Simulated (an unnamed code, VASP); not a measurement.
Given: the input of a run of the unnamed code on Mg7Fe.

Contents of input.yaml:

```yaml
crystal:
  lattice:
    - [6.0050381648, 0.0, 0.0]
    - [-3.0025190825, 5.2005156014, 0.0]
    - [0.0, 0.0, 4.808683392]
  atoms:
    - { symbol: Fe, position: [0.0, 0.0, 0.0], spin: 3.0 }
    - { symbol: Mg, position: [0.3333333333, 0.6666666667, 0.5] }
    - { symbol: Mg, position: [0.8431255, 0.686251, 0.5] }
    - { symbol: Mg, position: [0.8431255, 0.1568745, 0.5] }
    - { symbol: Mg, position: [0.313749, 0.1568745, 0.5] }
    - { symbol: Mg, position: [0.999297, 0.4996485, 0.0] }
    - { symbol: Mg, position: [0.5003515, 0.4996485, 0.0] }
    - { symbol: Mg, position: [0.5003515, 0.000703, 0.0] }
hamiltonian:
  xc: pbe
  pseudopotentials: { kind: paw }
magnetization:
  spin_polarized: true
kpoints:
  mp_grid: { grid: [5, 5, 6] }
scf:
  occupations: { method: fermi_dirac, width: 0.05 }
output:
  forces: true
  stress: true
  eigenvalues: true
```

Potentials or basis: unnamed-code PAW.

The run is started by

```bash
$ dft run input.yaml --threads 4 --pin off --max-ram 10240MiB --backend cpu --events-out ev --progress --plain --runs-dir out
```

Problem. Translate it to VASP 6.6.1. Potentials there: VASP PAW PBE potentials, release 64 (Fe, Mg).

Solution. As run (the cutoff follows the program's own potentials):

INCAR

```
SYSTEM = Mg7Fe
  PREC = Accurate
  ENCUT = 520
  EDIFF = 1E-7
  ISMEAR = -1
  SIGMA = 0.05
  LREAL = .FALSE.
  LASPH = .TRUE.
  NELM = 150
  ALGO = Fast
  ISIF = 2
  LWAVE = .FALSE.
  LCHARG = .TRUE.
  ISPIN = 2
  MAGMOM = 3 0 0 0 0 0 0 0
  LORBIT = 11
  LMAXMIX = 4
  GGA = PE
  LELF = .TRUE.
  LVHAR = .TRUE.
  NBANDS = 25
```

File KPOINTS:

```
regular mesh
0
G
  5 5 6
  0 0 0
```

The input POSCAR:

```
Mg7Fe
1.0
    6.0050381648      0.0000000000      0.0000000000
   -3.0025190825      5.2005156014      0.0000000000
    0.0000000000      0.0000000000      4.8086833920
Fe Mg
1 7
Direct
    0.0000000000      0.0000000000      0.0000000000
    0.3333333333      0.6666666667      0.5000000000
    0.8431255000      0.6862510000      0.5000000000
    0.8431255000      0.1568745000      0.5000000000
    0.3137490000      0.1568745000      0.5000000000
    0.9992970000      0.4996485000      0.0000000000
    0.5003515000      0.4996485000      0.0000000000
    0.5003515000      0.0007030000      0.0000000000
```

Potentials or basis: VASP PAW PBE potentials, release 64 (Fe, Mg).

The run is started by

```sh
$ cat potpaw_PBE.64/Fe/POTCAR potpaw_PBE.64/Mg/POTCAR > POTCAR
$ mpirun -np 1 vasp_std > vasp.out
```

Both were run:

|  | VASP | unnamed code | unnamed code less VASP |
| --- | --- | --- | --- |
| gap on the k mesh at the Fermi level (eV) | none | none | - |
| pressure (GPa) | 4.8 | 4.9 | +0.08 |
| traceless stress, the component that is largest in VASP (GPa) | -0.43 | -0.40 | +0.023 |
| rms of the force components (eV/Å) | 0.073 | 0.071 | -0.0017 |
| net moment per atom (μB) | 0.29 | 0.29 | +0.002 |
| size of the moment on the site where the two differ most (μB) | 2.48 | 2.53 | +0.052 |

Site moments also hang on the region over which each program counts them. Atom by atom the forces differ by 0.002 eV/Å (rms over components). A gap of «none» marks a metal or a gap that the smearing closes. The functional is the same, so the differences come from potentials, cutoffs and numerics. VASP's potentials hold 22 valence electrons a cell and the unnamed code's 86, so a difference there can come from the potentials and not from the codes.

Time and hardware:

|  | unnamed code | VASP |
| --- | --- | --- |
| wall time | 9.8 s | not given |
| run on | 4 threads | 1 core |
| processor | Arm Neoverse V2 | Intel Xeon 6975P-C (Granite Rapids) |
| launch command | `dft run input.yaml --threads 4 --pin off --max-ram 10240MiB --backend cpu --events-out ev --progress --plain --runs-dir out` | `mpirun -np 1 vasp_std > vasp.out` |

Each time is that of a single run on a host shared with other jobs, which can slow it. A time includes anything else that the run computed. The unnamed code was a development build. These times show the scale of the cost.
